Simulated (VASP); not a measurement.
# Ge: single point with PBEsol

Ge:

```xyz
2
Lattice="0.0000 2.8571 2.8288 2.8571 0.0000 2.8288 2.8571 2.8571 0.0000" Properties=species:S:1:pos:R:3 pbc="T T T"
Ge    2.8571    2.8571    2.8288
Ge    4.2856    4.2856    4.2432
```

This cell differs from its parent crystal: equal xx and yy strain of +1 %.

- Program: VASP 6.6.1
- Task: single point
- Functional: PBEsol
- Potentials or basis: VASP PAW PBE potentials, release 64 (Ge_d)
- Cutoff: 520 eV
- k mesh: 11 × 11 × 11
- Occupations: fermi-dirac, width 0.05 eV
- Spin: no spin polarisation

```json
{
 "Pressure": "-0.8 GPa",
 "Band gap on the k mesh": "0.08 eV"
}
```

Stress tensor (GPa, compression positive):
```
-0.98  0.00  0.00
 0.00 -0.98  0.00
 0.00  0.00 -0.31
```

Levels at points of the mesh, in eV from the valence-band top:
| k point | band 11 | band 12 | band 13 | band 14 | band 15 | band 16 | band 17 | band 18 |
| --- | --- | --- | --- | --- | --- | --- | --- | --- |
| (0.00, 0.00, 0.00) | -12.62 | -0.16 | 0.00 | 0.00 | 0.08 | 2.52 | 2.56 | 2.56 |

It took 69 s on 1 thread of Intel(R) Xeon(R) Platinum 8488C (Sapphire Rapids), on a shared host, peak memory 0.23 GiB.

Caveat: the cell differs from its parent crystal (equal xx and yy strain of +1 %); the PAW data sets were made with another functional, which shifts forces and pressure a little. A k mesh can miss the band edges.
